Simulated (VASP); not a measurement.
A run of VASP 6.6.1:

POSCAR

```
Te2Mo
1.0
    3.5067098340      0.0000000000      0.0000000000
   -1.7533549170      3.0368998000      0.0000000000
    0.0000000000      0.0000000000     14.0349052466
Mo Te
2 4
Direct
    0.3333333333      0.6666666667      0.2500000000
    0.6666666667      0.3333333333      0.7500000000
    0.6666666667      0.3333333333      0.3785827668
    0.6666666667      0.3333333333      0.1214172332
    0.3333333333      0.6666666667      0.8785827668
    0.3333333333      0.6666666667      0.6214172332
```

INCAR.step1

```
  ALGO = Normal
  EDIFF = 1E-4
  ENCUT = 520
  GGA = PE
  ISMEAR = 0
  LASPH = True
  LCHARG = False
  LREAL = False
  LWAVE = True
  NBANDS = 35
  NELM = 80
  PREC = Accurate
  SIGMA = 0.01
```

The input INCAR.step2:

```
  ALGO = Normal
  EDIFF = 1E-6
  ENCUT = 520
  ISIF = 2
  ISMEAR = 0
  ISTART = 1
  LASPH = True
  LCHARG = True
  LELF = True
  LMIXTAU = True
  LREAL = False
  LVHAR = True
  LWAVE = False
  METAGGA = R2SCAN
  NBANDS = 35
  NELM = 80
  PREC = Accurate
  SIGMA = 0.01
```

File KPOINTS:

```
k-points
0
Gamma
  12 12 2
```

Potentials or basis: VASP PAW PBE potentials, release 64 (Mo_sv, Te).

Command:

```sh
$ cat potpaw_PBE.64/Mo_sv/POTCAR potpaw_PBE.64/Te/POTCAR > POTCAR
$ cp INCAR.step1 INCAR
$ mpirun -np 1 vasp_std > vasp.out
$ cp INCAR.step2 INCAR
$ mpirun -np 1 vasp_std > vasp.out
```

Hardware: 1 thread of AMD EPYC 9R45 96-Core Processor (Zen 5) (shared host).

**Question.** How long does it take, and how much memory?

**Answer.** Run time: 6.9 min on 1 thread of AMD EPYC 9R45 96-Core Processor (Zen 5), on a shared host, peak memory 0.38 GiB. Counts: k points 38.
